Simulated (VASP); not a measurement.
A run of VASP 6.6.1:

The input INCAR:

```
SYSTEM = CeO2
PREC = Accurate
ENCUT = 600
EDIFF = 1E-6
ISMEAR = -1
SIGMA = 0.02
LREAL = .False.
LASPH = .True.
NELM = 200
ALGO = Normal
ISIF = 2
LWAVE = .False.
LCHARG = .False.
ISPIN = 2
MAGMOM = 4 0 0
LORBIT = 11
NUPDOWN = 4.0
LMAXMIX = 6
LDAU = .True.
LDAUTYPE = 2
LDAUL = 3 -1
LDAUU = 4.7 0
LDAUJ = 0 0
LDAUPRINT = 1
GGA = PE
NBANDS = 23
GGA_COMPAT = .False.
```

File KPOINTS:

```
Automatic mesh
0
Gamma
  6 6 6
  0 0 0
```

File POSCAR:

```
CeO2
1.0
    0.0000000000      2.6811500000      2.6811500000
    2.6811500000      0.0000000000      2.6811500000
    2.6811500000      2.6811500000      0.0000000000
Ce O
1 2
Direct
    0.0000000000      0.0000000000      0.0000000000
    0.2500000000      0.2500000000      0.2500000000
    0.7500000000      0.7500000000      0.7500000000
```

Potentials or basis: VASP PAW PBE potentials, release 64 (Ce, O).

Launch:

```sh
$ cat potpaw_PBE.64/Ce/POTCAR potpaw_PBE.64/O/POTCAR > POTCAR
$ mpirun -np 1 vasp_std > vasp.out
```

Hardware: 1 thread of Intel Xeon 8481C, with other jobs on the host.

Estimate the wall time of this run.

Wall time 45 s on 1 thread of Intel Xeon 8481C, with other jobs on the host, peak memory 0.21 GiB. Counts: scf iterations 17, k points 16.
